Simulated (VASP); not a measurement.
Co:

```
CELL_PARAMETERS angstrom
0.00000 2.39513 2.39513
2.39513 0.00000 2.39513
2.39513 2.39513 0.00000
ATOMIC_POSITIONS crystal
Co 0.12500 0.12500 0.12500
Co 0.87500 0.87500 0.87500
```

This cell differs from its parent crystal: volume scaled by 0.92.

Base run:

```yaml
Program: VASP 6.6.1
Functional: PBE
Potentials_or_basis: VASP PAW PBE potentials, release 64 (Co_sv)
Cutoff: 600 eV
k_mesh: 12 × 12 × 12
Occupations: fermi-dirac, width 0.1 eV
Spin: no spin polarisation
```

Its results: band gap on the k mesh zero (band 17 reaches 9.21 eV, above the bottom of band 18 at 8.37 eV); pressure 10.3 GPa.

The run is repeated on the same cell with these changes: potentials or basis from VASP PAW PBE potentials, release 64 (Co_sv) to VASP PAW PBE potentials, release 64 (Co); cutoff from 600 eV to 520 eV; further incar settings from ALGO = Normal; EDIFF = 1e-06; NBANDS = 24 to ALGO = Normal; EDIFF = 1e-06; NBANDS = 16; valence electrons from 34 to 18. What comes out?

Band gap on the k mesh zero (band 9 reaches 7.81 eV, above the bottom of band 10 at 6.99 eV); pressure 11.4 GPa.

Caveats: the run has no spin polarisation.

Run times: of two timed runs behind this (PBE single point; inputs of 2 atoms), the shorter took 21 s of wall time and the longer 23 s, on one MPI rank of Intel Xeon 6975P-C (Granite Rapids). Launch command: `mpirun -np 1 vasp_std > vasp.out`. The hosts were shared with other jobs.
